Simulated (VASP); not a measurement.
# CmSe (Fm-3m) in VASP: notebook, part 2 of 2

VASP 6.6.1. Earlier steps stand in the parts before.

## Step 5: Single point, PBE, collinear spin (25.67 Å³/atom)

This run uses another cell than the first one, of 25.67 Å³/atom.

INCAR reads:

```
SYSTEM = CmSe
PREC = Accurate
ENCUT = 500
EDIFF = 1E-6
ISMEAR = 0
SIGMA = 0.05
LREAL = .False.
LASPH = .True.
NELM = 200
ALGO = Normal
ISIF = 2
LWAVE = .False.
LCHARG = .False.
ISPIN = 2
MAGMOM = 7.11 0
LORBIT = 11
LMAXMIX = 6
GGA = PE
NBANDS = 23
GGA_COMPAT = .False.
```

KPOINTS reads:

```
Automatic mesh
0
Gamma
  10 10 10
  0 0 0
```

POSCAR reads:

```
CmSe
1.0
    0.0000000000      2.9498798478      2.9498798478
    2.9498798478      0.0000000000      2.9498798478
    2.9498798478      2.9498798478      0.0000000000
Cm Se
1 1
Direct
    0.5000000000      0.5000000000      0.5000000000
    0.0000000000      0.0000000000      0.0000000000
```

Run with:

```sh
$ cat potpaw_PBE.64/Cm/POTCAR potpaw_PBE.64/Se/POTCAR > POTCAR
$ mpirun -np 1 vasp_std > vasp.out
```

Run time: 3.8 min. Hardware: 1 thread of Intel Xeon 8259CL, shared host; peak memory 0.27 GiB.

The run converged. Its results:

```
Free energy                                           : -24.4478 eV
Pressure                                              : -1.3 GPa
Net moment                                            : 6.71 μB per cell
Site moments                                          : Cm +6.52; Se -0.04 μB
Valence electrons inside the program's atomic spheres : Cm 16.23; Se 3.92
```

Levels at points of the mesh, in eV from the Fermi level:
Spin up:
```csv
k point,band 11,band 12,band 13,band 14,band 15,band 16,band 17,band 18,band 19,band 20
"(0.00, 0.00, 0.00)",-2.93,-2.93,-1.31,-1.31,-1.31,-0.10,0.00,0.00,0.00,0.92
"(0.50, 0.00, 0.00)",-3.13,-3.02,-3.02,-2.92,-2.91,2.68,2.70,2.86,2.86,6.63
"(0.50, 0.50, 0.00)",-3.05,-3.05,-2.92,-1.98,-1.98,-1.97,1.50,2.22,4.05,4.06
```
Spin down:
| k point | band 5 | band 6 | band 7 | band 8 | band 9 | band 10 | band 11 | band 12 | band 13 | band 14 |
| --- | --- | --- | --- | --- | --- | --- | --- | --- | --- | --- |
| (0.00, 0.00, 0.00) | -14.76 | -3.19 | -3.19 | -3.19 | 0.26 | 0.34 | 0.80 | 0.80 | 0.80 | 0.90 |
| (0.50, 0.00, 0.00) | -13.38 | -6.44 | -4.48 | -4.48 | 0.15 | 0.45 | 0.45 | 0.70 | 0.70 | 0.79 |
| (0.50, 0.50, 0.00) | -14.25 | -4.24 | -3.45 | -3.45 | -1.42 | 0.56 | 0.59 | 0.68 | 0.68 | 0.77 |

Caveat: the magnetic or orbital state may not be the lowest; spin-orbit coupling is left out, which moves the levels of the heavy elements.

## Step 6: Single point, PBE, collinear spin (27.02 Å³/atom)

This run uses another cell than the first one, of 27.02 Å³/atom.

INCAR reads:

```
PREC = Accurate ; ENCUT = 500
EDIFF = 1E-6 ; ISMEAR = 0
SIGMA = 0.05 ; LREAL = False
LASPH = True ; NELM = 200
ALGO = Normal ; ISIF = 2
LWAVE = False ; LCHARG = False
ISPIN = 2 ; MAGMOM = 7.12 0
LORBIT = 11 ; LMAXMIX = 6
GGA = PE ; NBANDS = 23
GGA_COMPAT = False
```

KPOINTS reads:

```
Automatic mesh
0
Gamma
  10 10 10
```

POSCAR reads:

```
CmSe
1.0
    0.0000000000      3.0007498420      3.0007498420
    3.0007498420      0.0000000000      3.0007498420
    3.0007498420      3.0007498420      0.0000000000
Cm Se
1 1
Direct
    0.5000000000      0.5000000000      0.5000000000
    0.0000000000      0.0000000000      0.0000000000
```

Potentials or basis: VASP PAW PBE potentials, release 64 (Cm, Se).

Run with:

```sh
$ cat potpaw_PBE.64/Cm/POTCAR potpaw_PBE.64/Se/POTCAR > POTCAR
$ mpirun -np 1 vasp_std > vasp.out
```

Run time: 3.6 min. Hardware: 1 thread of Intel Xeon 8259CL, shared host; peak memory 0.28 GiB.

It converged, with:

```yaml
Free_energy: -24.3996 eV
Pressure: -4.3 GPa
Net_moment: 6.74 μB per cell
Site_moments: Cm +6.54; Se -0.04 μB
Valence_electrons_inside_the_program's_atomic_spheres: Cm 16.18; Se 3.89
```

Levels at points of the mesh, in eV from the Fermi level:
Spin up:
```csv
k point,band 13,band 14,band 15,band 16,band 17,band 18
"(0.00, 0.00, 0.00)",-1.51,-1.51,-1.51,-0.44,0.02,0.02
"(0.50, 0.00, 0.00)",-3.12,-3.04,-3.02,2.48,2.49,2.68
"(0.50, 0.50, 0.00)",-3.02,-2.15,-2.15,-1.85,1.20,2.10
```
Spin down:
```tsv
k point	band 7	band 8	band 9	band 10	band 11	band 12
(0.00, 0.00, 0.00)	-3.18	-3.18	0.03	0.22	0.80	0.80
(0.50, 0.00, 0.00)	-4.37	-4.37	0.11	0.40	0.40	0.61
(0.50, 0.50, 0.00)	-3.47	-3.47	-1.28	0.48	0.52	0.59
```

Caveat: the magnetic or orbital state may not be the lowest; the cell stands under tension; spin-orbit coupling is left out, which moves the levels of the heavy elements.

## Step 7: Single point, PBE, collinear spin

This run uses another cell than the first one, of 28.05 Å³/atom.

INCAR reads:

```
ALGO = Normal ; EDIFF = 1E-6
ENCUT = 500 ; GGA = PE
GGA_COMPAT = F ; ISIF = 2
ISMEAR = 0 ; ISPIN = 2
LASPH = T ; LCHARG = T
LELF = T ; LMAXMIX = 6
LORBIT = 11 ; LREAL = F
LVHAR = T ; LWAVE = F
MAGMOM = 7 0 ; NBANDS = 23
NELM = 200 ; PREC = Accurate
SIGMA = 0.05
```

KPOINTS reads:

```
k-points
0
Gamma
  10 10 10
```

POSCAR reads:

```
CmSe
1.0
    0.0000000000      3.0382997042      3.0382997042
    3.0382997042      0.0000000000      3.0382997042
    3.0382997042      3.0382997042      0.0000000000
Cm Se
1 1
Direct
    0.5000000000      0.5000000000      0.5000000000
    0.0000000000      0.0000000000      0.0000000000
```

Potentials or basis: VASP PAW PBE potentials, release 64 (Cm, Se).

Run with:

```sh
$ cat potpaw_PBE.64/Cm/POTCAR potpaw_PBE.64/Se/POTCAR > POTCAR
$ mpirun -np 1 vasp_std > vasp.out
```

OUTCAR:

```text
EDIFF = 1E-6
   ENCUT = 500
   GGA = PE
   ISIF = 2
   ISMEAR = 0
   ISPIN = 2
   LASPH = T
   LORBIT = 11
   LREAL = F
   NELM = 200
   PREC = Accurate

 ion  position               nearest neighbor table
   1  0.500  0.500  0.500-   2 3.04   2 3.04   2 3.04   2 3.04   2 3.04   2 3.04
   2  0.000  0.000  0.000-   1 3.04   1 3.04   1 3.04   1 3.04   1 3.04   1 3.04

  LATTYP: Found a face centered cubic cell.
 ALAT       =     6.0765994084

  Lattice vectors:

 A1 = (   0.0000000000,   3.0382997042,   3.0382997042)
 A2 = (   3.0382997042,   0.0000000000,   3.0382997042)
 A3 = (   3.0382997042,   3.0382997042,   0.0000000000)

Analysis of symmetry for initial positions (statically):
=====================================================================
 Subroutine PRICEL returns:
 Original cell was already a primitive cell.

 Routine SETGRP: Setting up the symmetry group for a
 face centered cubic supercell.

 Subroutine GETGRP returns: Found 48 space group operations
 (whereof 48 operations were pure point group operations)
 out of a pool of 48 trial point group operations.

The static configuration has the point symmetry O_h .

Analysis of symmetry for dynamics (positions and initial velocities):
=====================================================================
 Subroutine PRICEL returns:
 Original cell was already a primitive cell.

 Routine SETGRP: Setting up the symmetry group for a
 face centered cubic supercell.

 Subroutine GETGRP returns: Found 48 space group operations
 (whereof 48 operations were pure point group operations)
 out of a pool of 48 trial point group operations.

The dynamic configuration has the point symmetry O_h .

Analysis of structural, dynamic, and magnetic symmetry:
=====================================================================
 Subroutine PRICEL returns:
 Original cell was already a primitive cell.

 Routine SETGRP: Setting up the symmetry group for a
 face centered cubic supercell.

 Subroutine GETGRP returns: Found 48 space group operations
 (whereof 48 operations were pure point group operations)
 out of a pool of 48 trial point group operations.

The overall configuration has the point symmetry O_h .

 Subroutine INISYM returns: Found 48 space group operations
 (whereof 48 operations are pure point group operations),
 and found     1 'primitive' translations

----------------------------------------------------------------------------------------

                                     Primitive cell

  volume of cell :      56.0947

  direct lattice vectors                    reciprocal lattice vectors
     0.000000000  3.038299704  3.038299704    -0.164565727  0.164565727  0.164565727
     3.038299704  0.000000000  3.038299704     0.164565727 -0.164565727  0.164565727
     3.038299704  3.038299704  0.000000000     0.164565727  0.164565727 -0.164565727

  length of vectors
     4.296804648  4.296804648  4.296804648     0.285036201  0.285036201  0.285036201

  position of ions in fractional coordinates (direct lattice)
     0.500000000  0.500000000  0.500000000
     0.000000000  0.000000000  0.000000000

  ion indices of the primitive-cell ions
   primitive index   ion index
                 1           1
[... 62 lines left out ...]
   NGXF,Y,Z  is equivalent  to a cutoff of  24.76, 24.76, 24.76 a.u.
 SYSTEM =  unknown system
   PREC   = accura    normal or accurate (medium, high low for compatibility)
   ISTART =      0    job   : 0-new  1-cont  2-samecut
   ICHARG =      2    charge: 1-file 2-atom 10-const
   ISPIN  =      2    spin polarized calculation?
   LNONCOLLINEAR =      F non collinear calculations
   LSORBIT =      F    spin-orbit coupling
   LASPH  =      T    aspherical Exc in radial PAW
   ENCUT  =  500.0 eV  36.75 Ry    6.06 a.u.   7.83  7.83  7.83*2*pi/ulx,y,z
   NELM   =    200;   NELMIN=  2; NELMDL= -5     # of ELM steps
   EDIFF  = 0.1E-05   stopping-criterion for ELM
   LREAL  =      F    real-space projection
   EDIFFG = 0.1E-04   stopping-criterion for IOM
   NSW    =      0    number of steps for IOM
   IBRION =     -1    ionic relax: 0-MD 1-quasi-New 2-CG
   NFREE  =      0    steps in history (QN), initial steepest desc. (CG)
   ISIF   =      2    stress and relaxation
   ISYM   =      2    0-nonsym 1-usesym 2-fastsym
   POTIM  = 0.5000    time-step for ionic-motion
   TEBEG  =    0.0;   TEEND  =   0.0 temperature during run
   PSTRESS=    0.0 pullay stress
   NELECT =      24.0000    total number of electrons
   NUPDOWN=      -1.0000    fix difference up-down
   EMIN   =  10.00;   EMAX   =-10.00  energy-range for DOS
[... 5 lines left out ...]
     AMIX     =   0.40;   BMIX     =  1.00
     AMIX_MAG =   1.60;   BMIX_MAG =  1.00
  volume/ion in A,a.u.               =      28.05       189.27
  Fermi-wavevector in a.u.,A,eV,Ry     =   1.233591  2.331150 20.704632  1.521748
  Thomas-Fermi vector in A             =   2.368315
   LORBIT       =     11    0 simple, 1 ext, 2 COOP (PROOUT), +10 PAW based schemes
   GGA     = PE    functional components
   LHFCALC =     F    Hartree Fock is set to
   AEXX    =    0.0000 exact exchange contribution
   IVDW    =     0    specifies the selected vdW correction
   LEPSILON=     F    determine dielectric tensor
   LRPA    =     F    only Hartree local field effects (RPA)
 spin polarized calculation
 Gauss-broadening in eV      SIGMA  =   0.05
  energy-cutoff  :      500.00
  volume of cell :       56.09
 maximum number of plane-waves:      1440
   NGX = 15   NGY = 15   NGZ = 15

 number of electron      24.0000003 magnetization       6.7562786

 Free energy of the ion-electron system (eV)
  ---------------------------------------------------
  ext. energy  EPLUGINS =         0.00000000
  ---------------------------------------------------
  free energy    TOTEN  =       -24.33415627 eV

  energy without entropy =      -24.33052151  energy(sigma->0) =      -24.33233889

 E-fermi :   7.9120     XC(G=0): -10.1503

 val. band max:        7.9018174888   @ k =   0.4000   0.1000   0.0000
 cond. band min:       7.9132697039   @ k =  -0.2000   0.2000   0.0000
 fundamental gap:      0.0114522151
 Fermi energy:         7.9120004158

 spin component 1

 k-point     1 :       0.0000    0.0000    0.0000
  band No.  band energies     occupation
      1     -44.6644      1.00000
      2     -14.5223      1.00000
      3     -14.5223      1.00000
      4     -14.5223      1.00000
      5      -6.6120      1.00000
      6       3.7758      1.00000
[... 613 lines left out ...]
     22      14.7182      0.00000
     23      16.4162      0.00000

 [... further k-points ...]

 spin component 2

 k-point     1 :       0.0000    0.0000    0.0000
  band No.  band energies     occupation
      1     -41.0528      1.00000
      2     -11.9028      1.00000
      3     -11.9028      1.00000
      4     -11.9028      1.00000
      5      -6.5970      1.00000
      6       4.7429      1.00000
[... 613 lines left out ...]
     22      15.3550      0.00000
     23      16.8377      0.00000

 [... further k-points ...]

------------------------ aborting loop because EDIFF is reached ----------------------------------------

  FORCE on cell =-STRESS in cart. coord.  units (eV):
  Direction    XX          YY          ZZ          XY          YZ          ZX
  --------------------------------------------------------------------------------------
  -------------------------------------------------------------------------------------
  Total       -2.0665187     -2.0665187     -2.0665187     -0.0000000      0.0000000      0.0000000
  in kB      -59.0239244    -59.0239244    -59.0239244     -0.0000000      0.0000000      0.0000000
  external PRESSURE =     -59.0239244 kB  Pullay stress =       0.0000000 kB

 VOLUME and BASIS-vectors are now :
 -----------------------------------------------------------------------------
  energy-cutoff  :      500.00
  volume of cell :       56.09
      direct lattice vectors                 reciprocal lattice vectors
     0.000000000  3.038299704  3.038299704    -0.164565727  0.164565727  0.164565727
     3.038299704  0.000000000  3.038299704     0.164565727 -0.164565727  0.164565727
     3.038299704  3.038299704  0.000000000     0.164565727  0.164565727 -0.164565727

 POSITION                                       TOTAL-FORCE (eV/Angst)
 -----------------------------------------------------------------------------------
      3.03830      3.03830      3.03830         0.000000      0.000000      0.000000
      0.00000      0.00000      0.00000        -0.000000     -0.000000     -0.000000
 -----------------------------------------------------------------------------------
    total drift:                               -0.000000     -0.000000      0.000000

  FREE ENERGIE OF THE ION-ELECTRON SYSTEM (eV)
  ---------------------------------------------------
  free  energy   TOTEN  =       -24.3341562696 eV

  energy  without entropy=      -24.3305215094  energy(sigma->0) =      -24.33233889

 total charge

# of ion       s       p       d       f       tot
--------------------------------------------------
    1        2.121   6.248   0.621   7.153  16.143
    2        1.434   2.405   0.035   0.000   3.874
--------------------------------------------------
tot          3.555   8.652   0.656   7.153  20.017

 magnetization (x)

# of ion       s       p       d       f       tot
--------------------------------------------------
    1        0.020  -0.121   0.103   6.536   6.538
    2       -0.001  -0.042   0.003   0.000  -0.040
--------------------------------------------------
tot          0.019  -0.163   0.107   6.536   6.498
```

stdout:

```text
POSCAR found type information on POSCAR CmSe
 POSCAR found :  2 types and       2 ions
 scaLAPACK will be used
 LDA part: xc-table for (Slater+PW92), standard interpolation
 POSCAR, INCAR and KPOINTS ok, starting setup
 FFT: planning ... GRIDC
 FFT: planning ... GRID_SOFT
 FFT: planning ... GRID
 WAVECAR not read
 entering main loop
```

Run time: 3.8 min. Hardware: 1 thread of Intel Xeon 8259CL, shared host; peak memory 0.28 GiB.

What came out:

```yaml
Free_energy: -24.3342 eV
Pressure: -5.9 GPa
Net_moment: 6.76 μB per cell
Site_moments: Cm +6.54; Se -0.04 μB
Valence_electrons_inside_the_program's_atomic_spheres: Cm 16.14; Se 3.87
```

Levels at points of the mesh, in eV from the Fermi level:
Spin up:
| k point | band 13 | band 14 | band 15 | band 16 | band 17 | band 18 |
| --- | --- | --- | --- | --- | --- | --- |
| (0.00, 0.00, 0.00) | -1.63 | -1.63 | -1.63 | -0.66 | 0.03 | 0.03 |
| (0.50, 0.00, 0.00) | -3.18 | -3.11 | -3.09 | 2.35 | 2.35 | 2.56 |
| (0.50, 0.50, 0.00) | -3.09 | -2.26 | -2.26 | -1.76 | 1.01 | 2.02 |
Spin down:
```csv
k point,band 5,band 6,band 7,band 8,band 9,band 10,band 11,band 12,band 13,band 14
"(0.00, 0.00, 0.00)",-14.51,-3.17,-3.17,-3.17,-0.18,0.19,0.73,0.73,0.73,0.86
"(0.50, 0.00, 0.00)",-13.47,-6.14,-4.29,-4.29,0.09,0.36,0.36,0.55,0.55,0.62
"(0.50, 0.50, 0.00)",-14.07,-4.29,-3.47,-3.47,-1.18,0.43,0.47,0.54,0.54,0.59
```

Caveat: the magnetic or orbital state may not be the lowest; the cell stands under tension; spin-orbit coupling is left out, which moves the levels of the heavy elements. With open d or f shells a metallic result of PBE can be an artefact of self-interaction; +U or a hybrid may open a gap.

## Step 8: The runs side by side

```csv
spin,cell,gap on the mesh (eV),pressure (GPa),moment (μB)
off,"a = 4.154 Å, angles 60.0°, 2 atoms",none,-7.5,-
collinear,"a = 4.154 Å, angles 60.0°, 2 atoms",none,-0.5,6.69
collinear,"a = 4.172 Å, angles 60.0°, 2 atoms",none,-1.3,6.71
collinear,"a = 4.244 Å, angles 60.0°, 2 atoms",none,-4.3,6.74
collinear,"a = 4.297 Å, angles 60.0°, 2 atoms",none,-5.9,6.76
```

Alike in all rows: task single point; level PBE; potentials or basis VASP PAW PBE potentials, release 64 (Cm, Se); k mesh 10 × 10 × 10; cutoff (eV) 500; smearing gaussian 0.05 eV.

Caveats: spin-orbit coupling is left out, which moves the levels of the heavy elements; the magnetic or orbital state may not be the lowest (at least some runs); the cell stands under tension (at least some runs).

Absolute energies hang on the potentials; compare differences alone.
